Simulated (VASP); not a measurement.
# CdTe (F-43m) in VASP: notebook

The runs below take CdTe through single point, relaxation of the atoms, with PBE.

All numbers are computed with VASP 6.6.1; they aren't measurements. Logs are shortened: lines on timing, memory, paths and dates and some standing lists are left out, and cuts for length are marked.

## Step 1: The cell of the first run

Symmetry: F-43m, No. 216, cubic system. The conventional cell has a = 6.553 Å, b = 6.553 Å, c = 6.553 Å, α = 90.00°, β = 90.00°, γ = 90.00°. Cd (site symmetry -43m) has 4 Te at 2.84 Å within 3.7 Å. Te (site symmetry -43m) has 4 Cd at 2.84 Å within 3.7 Å.

## Step 2: Single point, PBE (strained cell)

Contents of INCAR:

```
PREC = Accurate
ENCUT = 500
EDIFF = 1E-6
ISMEAR = 0
SIGMA = 0.02
LREAL = F
LASPH = T
NELM = 120
ALGO = Normal
ISIF = 2
LWAVE = F
LCHARG = T
GGA = PE
LELF = T
LVHAR = T
NBANDS = 16
GGA_COMPAT = F
```

Contents of KPOINTS:

```
Automatic mesh
0
Gamma
  8 8 8
```

Contents of POSCAR:

```
CdTe
1.0
    0.0000000000      3.2767086409      3.2767086409
    3.2767086409      0.0000000000      3.2767086409
    3.2767086409      3.2767086409      0.0000000000
Cd Te
1 1
Direct
    0.0000000000      0.0000000000      0.0000000000
    0.2500000000      0.2500000000      0.2500000000
```

Potentials or basis: VASP PAW PBE potentials, release 64 (Cd, Te).

The run is started by

```
$ cat potpaw_PBE.64/Cd/POTCAR potpaw_PBE.64/Te/POTCAR > POTCAR
$ mpirun -np 1 vasp_std > vasp.out
```

OUTCAR:

```text
PREC = Accurate
   ENCUT = 500
   EDIFF = 1E-6
   ISMEAR = 0
   LREAL = F
   LASPH = T
   NELM = 120
   ISIF = 2
   GGA = PE

 ion  position               nearest neighbor table
   1  0.000  0.000  0.000-   2 2.84   2 2.84   2 2.84   2 2.84
   2  0.250  0.250  0.250-   1 2.84   1 2.84   1 2.84   1 2.84

  LATTYP: Found a face centered cubic cell.
 ALAT       =     6.5534172818

  Lattice vectors:

 A1 = (   0.0000000000,   3.2767086409,   3.2767086409)
 A2 = (   3.2767086409,   0.0000000000,   3.2767086409)
 A3 = (   3.2767086409,   3.2767086409,   0.0000000000)

Analysis of symmetry for initial positions (statically):
=====================================================================
 Subroutine PRICEL returns:
 Original cell was already a primitive cell.

 Routine SETGRP: Setting up the symmetry group for a
 face centered cubic supercell.

 Subroutine GETGRP returns: Found 24 space group operations
 (whereof 24 operations were pure point group operations)
 out of a pool of 48 trial point group operations.

The static configuration has the point symmetry T_d .

Analysis of symmetry for dynamics (positions and initial velocities):
=====================================================================
 Subroutine PRICEL returns:
 Original cell was already a primitive cell.

 Routine SETGRP: Setting up the symmetry group for a
 face centered cubic supercell.

 Subroutine GETGRP returns: Found 24 space group operations
 (whereof 24 operations were pure point group operations)
 out of a pool of 48 trial point group operations.

The dynamic configuration has the point symmetry T_d .

 Subroutine INISYM returns: Found 24 space group operations
 (whereof 24 operations are pure point group operations),
 and found     1 'primitive' translations

----------------------------------------------------------------------------------------

                                     Primitive cell

  volume of cell :      70.3629

  direct lattice vectors                    reciprocal lattice vectors
     0.000000000  3.276708641  3.276708641    -0.152592145  0.152592145  0.152592145
     3.276708641  0.000000000  3.276708641     0.152592145 -0.152592145  0.152592145
     3.276708641  3.276708641  0.000000000     0.152592145  0.152592145 -0.152592145

  length of vectors
     4.633965800  4.633965800  4.633965800     0.264297348  0.264297348  0.264297348

  position of ions in fractional coordinates (direct lattice)
     0.000000000  0.000000000  0.000000000
     0.250000000  0.250000000  0.250000000

  ion indices of the primitive-cell ions
   primitive index   ion index
                 1           1
                 2           2

----------------------------------------------------------------------------------------

 KPOINTS: Automatic mesh

Automatic generation of k-mesh.
 Grid dimensions read from file:
 generate k-points for:    8    8    8

 Generating k-lattice:

  Cartesian coordinates                     Fractional coordinates (reciprocal lattice)
    -0.019074018  0.019074018  0.019074018     0.125000000  0.000000000  0.000000000
     0.019074018 -0.019074018  0.019074018     0.000000000  0.125000000  0.000000000
     0.019074018  0.019074018 -0.019074018     0.000000000  0.000000000  0.125000000

  Length of vectors
     0.033037168  0.033037168  0.033037168

  Shift w.r.t. Gamma in fractional coordinates (k-lattice)
     0.000000000  0.000000000  0.000000000

 Subroutine IBZKPT returns following result:
 ===========================================

 Found     29 irreducible k-points:

 Following reciprocal coordinates:
            Coordinates               Weight
  0.000000  0.000000  0.000000      1.000000
  0.125000  0.000000  0.000000      8.000000
  0.250000  0.000000  0.000000      8.000000
  0.375000  0.000000  0.000000      8.000000
  0.500000  0.000000  0.000000      4.000000
  0.125000  0.125000  0.000000      6.000000
[... 16 lines left out ...]
  0.500000  0.250000  0.125000     48.000000
 -0.375000  0.250000  0.125000     24.000000
 [... further k-points ...]
   k-points           NKPTS =     29   k-points in BZ     NKDIM =     29   number of bands    NBANDS=     16
   number of dos      NEDOS =    301   number of ions     NIONS =      2
   total plane-waves  NPLWV =  46656
   dimension x,y,z NGX =    36 NGY =   36 NGZ =   36
   dimension x,y,z NGXF=    72 NGYF=   72 NGZF=   72
   ions per type =               1   1
   NGX,Y,Z   is equivalent  to a cutoff of  12.92, 12.92, 12.92 a.u.
   NGXF,Y,Z  is equivalent  to a cutoff of  25.83, 25.83, 25.83 a.u.
 SYSTEM =  unknown system
   PREC   = accura    normal or accurate (medium, high low for compatibility)
   ISTART =      0    job   : 0-new  1-cont  2-samecut
   ICHARG =      2    charge: 1-file 2-atom 10-const
   ISPIN  =      1    spin polarized calculation?
   LNONCOLLINEAR =      F non collinear calculations
   LSORBIT =      F    spin-orbit coupling
   LASPH  =      T    aspherical Exc in radial PAW
   ENCUT  =  500.0 eV  36.75 Ry    6.06 a.u.   8.45  8.45  8.45*2*pi/ulx,y,z
   NELM   =    120;   NELMIN=  2; NELMDL= -5     # of ELM steps
   EDIFF  = 0.1E-05   stopping-criterion for ELM
   LREAL  =      F    real-space projection
   EDIFFG = 0.1E-04   stopping-criterion for IOM
   NSW    =      0    number of steps for IOM
   IBRION =     -1    ionic relax: 0-MD 1-quasi-New 2-CG
   NFREE  =      0    steps in history (QN), initial steepest desc. (CG)
   ISIF   =      2    stress and relaxation
   ISYM   =      2    0-nonsym 1-usesym 2-fastsym
   POTIM  = 0.5000    time-step for ionic-motion
   TEBEG  =    0.0;   TEEND  =   0.0 temperature during run
   PSTRESS=    0.0 pullay stress
   NELECT =      18.0000    total number of electrons
   NUPDOWN=      -1.0000    fix difference up-down
   EMIN   =  10.00;   EMAX   =-10.00  energy-range for DOS
   EFERMI =   0.00;   METHOD = LEGACY
   ISMEAR =     0;   SIGMA  =   0.02  broadening in eV -4-tet -1-fermi 0-gaus
   EFERMI_NEDOS =   21; number of points for ismear=-14 and -15
   IALGO  =     38    algorithm
   IMIX   =      4    mixing-type and parameters
     AMIX     =   0.40;   BMIX     =  1.00
     AMIX_MAG =   1.60;   BMIX_MAG =  1.00
  volume/ion in A,a.u.               =      35.18       237.42
  Fermi-wavevector in a.u.,A,eV,Ry     =   1.039245  1.963888 14.694696  1.080030
  Thomas-Fermi vector in A             =   2.173766
   LORBIT       =      0    0 simple, 1 ext, 2 COOP (PROOUT), +10 PAW based schemes
   GGA     = PE    functional components
   LHFCALC =     F    Hartree Fock is set to
   AEXX    =    0.0000 exact exchange contribution
   IVDW    =     0    specifies the selected vdW correction
   LEPSILON=     F    determine dielectric tensor
   LRPA    =     F    only Hartree local field effects (RPA)
 non-spin polarized calculation
 Gauss-broadening in eV      SIGMA  =   0.02
  energy-cutoff  :      500.00
  volume of cell :       70.36
 maximum number of plane-waves:      1812
 NGX is ok and might be reduce to    36

 number of electron      18.0000005 magnetization

 Free energy of the ion-electron system (eV)
  ---------------------------------------------------
  ext. energy  EPLUGINS =         0.00000000
  ---------------------------------------------------
  free energy    TOTEN  =        -4.80341473 eV

  energy without entropy =       -4.80341473  energy(sigma->0) =       -4.80341473

 E-fermi :   2.1594     XC(G=0):  -8.4378

 val. band max:        2.0492199669   @ k =   0.0000   0.0000   0.0000
 cond. band min:       2.7199280726   @ k =   0.0000   0.0000   0.0000
 fundamental gap:      0.6707081058
 Fermi energy:         2.1594278703

 k-point     1 :       0.0000    0.0000    0.0000
  band No.  band energies     occupation
      1      -8.9389      2.00000
      2      -6.1268      2.00000
      3      -6.1268      2.00000
      4      -6.1268      2.00000
      5      -5.8902      2.00000
      6      -5.8902      2.00000
[... 8 lines left out ...]
     15      11.3487      0.00000
     16      11.3487      0.00000

 k-point     2 :       0.1250    0.0000    0.0000
  band No.  band energies     occupation
      1      -8.8850      2.00000
      2      -6.1168      2.00000
      3      -6.1168      2.00000
      4      -6.0828      2.00000
      5      -5.8909      2.00000
      6      -5.8909      2.00000
[... 8 lines left out ...]
     15      10.6771      0.00000
     16      10.6771      0.00000

 k-point     3 :       0.2500    0.0000    0.0000
  band No.  band energies     occupation
      1      -8.7545      2.00000
      2      -6.0944      2.00000
      3      -6.0944      2.00000
      4      -5.9379      2.00000
      5      -5.8904      2.00000
      6      -5.8904      2.00000
[... 8 lines left out ...]
     15      10.4758      0.00000
     16      10.4758      0.00000

 k-point     4 :       0.3750    0.0000    0.0000
  band No.  band energies     occupation
      1      -8.6256      2.00000
      2      -6.0757      2.00000
      3      -6.0757      2.00000
      4      -5.8855      2.00000
      5      -5.8855      2.00000
      6      -5.7058      2.00000
[... 8 lines left out ...]
     15      11.2467      0.00000
     16      11.2467      0.00000
[... 324 lines left out ...]
 k-point    22 :       0.3750    0.2500    0.1250
  band No.  band energies     occupation
      1      -8.6593      2.00000
      2      -6.0689      2.00000
      3      -6.0581      2.00000
      4      -5.9305      2.00000
      5      -5.8812      2.00000
      6      -5.8040      2.00000
[... 8 lines left out ...]
     15      11.7743      0.00000
     16      12.3925      0.00000

 k-point    23 :       0.5000    0.2500    0.1250
  band No.  band energies     occupation
      1      -8.5587      2.00000
      2      -6.0510      2.00000
      3      -6.0419      2.00000
      4      -5.9141      2.00000
      5      -5.8811      2.00000
      6      -5.5983      2.00000
[... 8 lines left out ...]
     15      11.9460      0.00000
     16      12.6848      0.00000

 k-point    24 :      -0.3750    0.2500    0.1250
  band No.  band energies     occupation
      1      -8.5181      2.00000
      2      -6.0462      2.00000
      3      -6.0353      2.00000
      4      -5.9037      2.00000
      5      -5.8849      2.00000
      6      -5.4770      2.00000
[... 8 lines left out ...]
     15      12.1145      0.00000
     16      12.5768      0.00000

 [... further k-points ...]

------------------------ aborting loop because EDIFF is reached ----------------------------------------

  FORCE on cell =-STRESS in cart. coord.  units (eV):
  Direction    XX          YY          ZZ          XY          YZ          ZX
  --------------------------------------------------------------------------------------
  -------------------------------------------------------------------------------------
  Total        0.5444699      0.5444699      0.5444699      0.0000000      0.0000000      0.0000000
  in kB       12.3976954     12.3976954     12.3976954      0.0000000      0.0000000      0.0000000
  external PRESSURE =      12.3976954 kB  Pullay stress =       0.0000000 kB

 VOLUME and BASIS-vectors are now :
 -----------------------------------------------------------------------------
  energy-cutoff  :      500.00
  volume of cell :       70.36
      direct lattice vectors                 reciprocal lattice vectors
     0.000000000  3.276708641  3.276708641    -0.152592145  0.152592145  0.152592145
     3.276708641  0.000000000  3.276708641     0.152592145 -0.152592145  0.152592145
     3.276708641  3.276708641  0.000000000     0.152592145  0.152592145 -0.152592145

 POSITION                                       TOTAL-FORCE (eV/Angst)
 -----------------------------------------------------------------------------------
      0.00000      0.00000      0.00000         0.000000      0.000000      0.000000
      1.63835      1.63835      1.63835        -0.000000     -0.000000     -0.000000
 -----------------------------------------------------------------------------------
    total drift:                                0.000000      0.000000      0.000000

  FREE ENERGIE OF THE ION-ELECTRON SYSTEM (eV)
  ---------------------------------------------------
  free  energy   TOTEN  =        -4.8034147303 eV

  energy  without entropy=       -4.8034147303  energy(sigma->0) =       -4.80341473
```

Run time: 21 s. Hardware: 1 thread of Intel Xeon 8481C, shared host; peak memory 0.21 GiB.

Results:

```
Free energy            : -4.8034 eV
Pressure               : 1.2 GPa
Band gap on the k mesh : 0.67 eV
```

Caveat: the cell differs from its parent crystal (strained cell); semilocal functionals underestimate gaps, and a narrow one can read as zero; spin-orbit coupling is left out, which moves the levels of the heavy elements.

## Step 3: Single point, PBE

Contents of INCAR:

```
SYSTEM = CdTe
PREC = Accurate ; ENCUT = 500
EDIFF = 1E-6 ; ISMEAR = 0
SIGMA = 0.01 ; LREAL = .FALSE.
LASPH = .TRUE. ; NELM = 120
ALGO = Normal ; ISIF = 2
LWAVE = .FALSE. ; LCHARG = .FALSE.
GGA = PE ; NBANDS = 16
GGA_COMPAT = .FALSE.
```

Contents of KPOINTS:

```
regular mesh
0
G
  8 8 8
  0 0 0
```

POSCAR is that of step 2.

Potentials or basis: VASP PAW PBE potentials, release 64 (Cd, Te).

The run is started by

```
$ cat potpaw_PBE.64/Cd/POTCAR potpaw_PBE.64/Te/POTCAR > POTCAR
$ mpirun -np 1 vasp_std > vasp.out
```

Run time: 20 s. Hardware: 1 thread of Intel Xeon 8481C, shared host; peak memory 0.22 GiB.

Results (log left out):

- Free energy: -4.8034 eV
- Pressure: 1.2 GPa
- Band gap on the k mesh: 0.67 eV

Levels at points of the mesh, in eV from the valence-band top:
| k point | band 7 | band 8 | band 9 | band 10 | band 11 | band 12 |
| --- | --- | --- | --- | --- | --- | --- |
| (0.00, 0.00, 0.00) | 0.00 | 0.00 | 0.00 | 0.67 | 4.62 | 4.62 |
| (0.50, 0.00, 0.00) | -4.24 | -0.73 | -0.73 | 1.79 | 5.20 | 5.20 |
| (0.50, 0.50, 0.00) | -4.15 | -1.75 | -1.75 | 2.67 | 2.68 | 8.66 |

Caveat: semilocal functionals underestimate gaps, and a narrow one can read as zero; spin-orbit coupling is left out, which moves the levels of the heavy elements.

## Step 4: Single point, PBE

Contents of INCAR:

```
ALGO     = Normal         # electronic algorithm
EDIFF    = 1E-6           # SCF threshold, eV
ENCUT    = 500            # plane-wave cutoff, eV
GGA      = PE             # functional
GGA_COMPAT= False        
ISIF     = 2              # what is computed and relaxed
ISMEAR   = 0              # smearing method
LASPH    = True           # aspherical terms in the spheres
LCHARG   = False          # write CHGCAR
LREAL    = False          # projectors in reciprocal space
LWAVE    = False          # write WAVECAR
NBANDS   = 16             # bands
NELM     = 120            # most SCF steps
PREC     = Accurate       # precision mode
SIGMA    = 0.01           # smearing width, eV
```

Contents of KPOINTS:

```
k-points
0
Gamma
  8 8 8
```

POSCAR is that of step 3.

The run is started by

```
$ cat potpaw_PBE.64/Cd/POTCAR potpaw_PBE.64/Te/POTCAR > POTCAR
$ mpirun -np 1 vasp_std > vasp.out
```

Run time: 20 s. Hardware: 1 thread of Intel Xeon 8481C, shared host; peak memory 0.21 GiB.

Results (log left out):

| Property | Result |
| --- | --- |
| Free energy | -4.8034 eV |
| Pressure | 1.2 GPa |
| Band gap on the k mesh | 0.67 eV |

Levels at points of the mesh, in eV from the valence-band top:
| k point | band 6 | band 7 | band 8 | band 9 | band 10 | band 11 | band 12 | band 13 |
| --- | --- | --- | --- | --- | --- | --- | --- | --- |
| (0.00, 0.00, 0.00) | -7.94 | 0.00 | 0.00 | 0.00 | 0.67 | 4.62 | 4.62 | 4.62 |
| (0.50, 0.00, 0.00) | -7.61 | -4.24 | -0.73 | -0.73 | 1.79 | 5.20 | 5.20 | 7.05 |
| (0.50, 0.50, 0.00) | -7.49 | -4.15 | -1.75 | -1.75 | 2.67 | 2.68 | 8.66 | 8.96 |

Caveat: semilocal functionals underestimate gaps, and a narrow one can read as zero; spin-orbit coupling is left out, which moves the levels of the heavy elements.

## Step 5: Relaxation of the atoms, PBE (strained cell)

Contents of INCAR:

```
SYSTEM = CdTe
PREC = Accurate
ENCUT = 450
EDIFF = 1E-7
ISMEAR = 0
SIGMA = 0.02
LREAL = .False.
LASPH = .True.
NELM = 120
ALGO = Normal
ISIF = 2
LWAVE = .False.
LCHARG = .False.
GGA = PE
IBRION = 2
NSW = 60
EDIFFG = -0.002
GGA_COMPAT = .False.
NELMIN = 4
```

Contents of KPOINTS:

```
regular mesh
0
Gamma
  8 8 8
  0 0 0
```

POSCAR is that of step 4.

The run is started by

```
$ cat potpaw_PBE.64/Cd/POTCAR potpaw_PBE.64/Te/POTCAR > POTCAR
$ mpirun -np 1 vasp_std > vasp.out
```

Wall time 14 s (1 thread of Intel Xeon 8481C, shared host); peak memory 0.18 GiB.

It converged, with:

| Item | Value |
| --- | --- |
| Free energy | -4.8028 eV |
| Pressure after relaxing | 1.1 GPa |
| Band gap on the k mesh | 0.67 eV |

Final structure:
```yaml
crystal:
  lattice:
    - [0.00000, 3.27671, 3.27671]
    - [3.27671, 0.00000, 3.27671]
    - [3.27671, 3.27671, 0.00000]
  atoms:
    - { symbol: Cd, position: [0.00000, 0.00000, 0.00000] }
    - { symbol: Te, position: [0.25000, 0.25000, 0.25000] }
```

Levels at points of the mesh, in eV from the valence-band top:
| k point | band 5 | band 6 | band 7 | band 8 | band 9 | band 10 | band 11 | band 12 | band 13 |
| --- | --- | --- | --- | --- | --- | --- | --- | --- | --- |
| (0.00, 0.00, 0.00) | -7.94 | -7.94 | 0.00 | 0.00 | 0.00 | 0.67 | 4.62 | 4.62 | 4.62 |
| (0.50, 0.00, 0.00) | -7.93 | -7.61 | -4.24 | -0.73 | -0.73 | 1.79 | 5.20 | 5.20 | 7.05 |
| (0.50, 0.50, 0.00) | -7.91 | -7.49 | -4.15 | -1.75 | -1.75 | 2.67 | 2.68 | 8.66 | 8.96 |

Caveat: the cell differs from its parent crystal (strained cell); the relaxation stopped at its first step, so nothing moved; semilocal functionals underestimate gaps, and a narrow one can read as zero; spin-orbit coupling is left out, which moves the levels of the heavy elements.

## Step 6: Overview

```tsv
task	cell	cutoff (eV)	smearing	gap on the mesh (eV)	pressure (GPa)
single point	as given	500	gaussian 0.02 eV	0.67	1.2
single point	as given	500	gaussian 0.01 eV	0.67	1.2
relaxation of the atoms	atoms relaxed	450	gaussian 0.02 eV	0.67	1.1
```

Alike in all rows: level PBE; potentials or basis VASP PAW PBE potentials, release 64 (Cd, Te); no spin polarisation; k mesh 8 × 8 × 8.

Caveats: semilocal functionals underestimate gaps, and a narrow one can read as zero; spin-orbit coupling is left out, which moves the levels of the heavy elements; the relaxation stopped at its first step, so nothing moved (at least some runs).

Total energies depend on the potentials used, so only differences within one code and one set of settings carry meaning.
